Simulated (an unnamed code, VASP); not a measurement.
## Two plane-wave programs on CsSnI3

INCAR

```
SYSTEM = CsSnI3
PREC = Accurate
ENCUT = 520
EDIFF = 1E-6
ISMEAR = 0
SIGMA = 0.05
LREAL = .False.
LASPH = .True.
NELM = 60
ALGO = Normal
ISIF = 2
LWAVE = .False.
LCHARG = .False.
GGA = PE
NBANDS = 30
```

Contents of KPOINTS:

```
regular mesh
0
Gamma
  6 6 6
  0 0 0
```

Contents of POSCAR:

```
CsSnI3
1.0
    5.8433484180      0.0000000000      0.0000000000
    0.0000000000      6.2831703419      0.0000000000
    0.0000000000      0.0000000000      6.2831703419
Cs Sn I
1 1 3
Direct
    0.0000000000      0.0000000000      0.0000000000
    0.5000000000      0.5000000000      0.5000000000
    0.0000000000      0.5000000000      0.5000000000
    0.5000000000      0.0000000000      0.5000000000
    0.5000000000      0.5000000000      0.0000000000
```

Input for the unnamed code:

```yaml
crystal:
  lattice:
    - [5.843348418, 0.0, 0.0]
    - [0.0, 6.2831703419, 0.0]
    - [0.0, 0.0, 6.2831703419]
  atoms:
    - { symbol: Cs, position: [0.0, 0.0, 0.0] }
    - { symbol: Sn, position: [0.5, 0.5, 0.5] }
    - { symbol: I, position: [0.0, 0.5, 0.5] }
    - { symbol: I, position: [0.5, 0.0, 0.5] }
    - { symbol: I, position: [0.5, 0.5, 0.0] }
basis:
  ecutwfc: 420
kpoints:
  mp_grid: { grid: [6, 6, 6] }
hamiltonian:
  xc: pbe
scf:
  occupations: { method: gaussian, width: 0.05 }
output:
  forces: true
  stress: true
  eigenvalues: true
```

Change from the starting cell: normal strain along x -0.0700, normal strain along z +0.0000.

Alike in both runs: task single point; functional PBE; k mesh 6 × 6 × 6; occupations gaussian, width 0.05 eV; no spin polarisation.

|  | VASP | unnamed code |
| --- | --- | --- |
| version | VASP 6.6.1 | unnamed code |
| potentials or method | VASP PAW PBE potentials, release 64 (Cs_sv, Sn_d, I) | scalar-relativistic, plane waves, PAW |
| plane-wave cutoff (eV) | 520 | 420 |
| valence electrons in the cell | 44 | 74 |

```csv
,VASP,unnamed code,unnamed code less VASP
gap on the k mesh at the Fermi level (eV),none,none,-
pressure (GPa),1.6,1.6,+0.01
"traceless stress, the component that is largest in VASP (GPa)",2.28,2.28,+0.001
```

A gap of «none» marks a metal or a gap that the smearing closes. VASP's potentials hold 44 valence electrons a cell and the unnamed code's 74, so a difference there can come from the potentials and not from the codes.

Neither program's run includes spin-orbit coupling.

Run times:

- unnamed code: 24 s of wall time on 1 thread of an Arm Neoverse V1, started by `dft run input.yaml --threads 1 --pin off --max-ram 2048MiB --backend cpu --events-out ev --progress --plain --runs-dir out`.

Each time is that of a single run on a shared host, so it is rough. A time includes anything else that the run computed. The unnamed code was a development build.
